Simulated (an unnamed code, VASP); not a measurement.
Pd in VASP and in the unnamed code

```
Pd
1.0
     0.00000    1.92028    1.92028
     1.92028    0.00000    1.92028
     1.92028    1.92028    0.00000
Pd
1
Direct
  0.00000 0.00000 0.00000
```

Alike in both runs: task single point; functional LDA; k mesh 7 × 7 × 7; occupations fermi-dirac, width 0.05 eV; collinear spin.

|  | VASP | unnamed code |
| --- | --- | --- |
| version | VASP 6.6.1 | unnamed code |
| potentials or method | VASP PAW LDA potentials, release 64 (Pd), cutoff 520 eV | plane waves (420 eV) with PAW, scalar-relativistic |
| valence electrons in the cell | 10 | 18 |

The unnamed code gave:

* pressure (GPa): 0.3
* net moment per atom (μB): 0.33
* size of the moment on the site where the two differ most (μB): 0.33

Question: What did VASP give for the same quantities?

Answer: Pressure (GPa): 0.6; net moment per atom (μB): 0.29; size of the moment on the site where the two differ most (μB): 0.29.

LDA's correlation is that of Perdew and Zunger in VASP and of Perdew and Wang (1992) in the unnamed code. Site moments also hang on the region over which each program counts them. VASP's potentials hold 10 valence electrons a cell and the unnamed code's 18, so a difference there can come from the potentials and not from the codes.

The k mesh is coarse, so the values compare programs but aren't converged.

Run times:

- unnamed code: 0.65 s of wall time on 2 threads of an Arm Neoverse V1, started by `dft run input.yaml --threads 2 --pin off --max-ram 5120MiB --backend cpu --events-out ev --progress --plain --runs-dir out`.

Each run was timed once on a host shared with other jobs, which can slow it. A run may also have computed things that aren't shown. The unnamed code was a development build. These times show the scale of the cost.
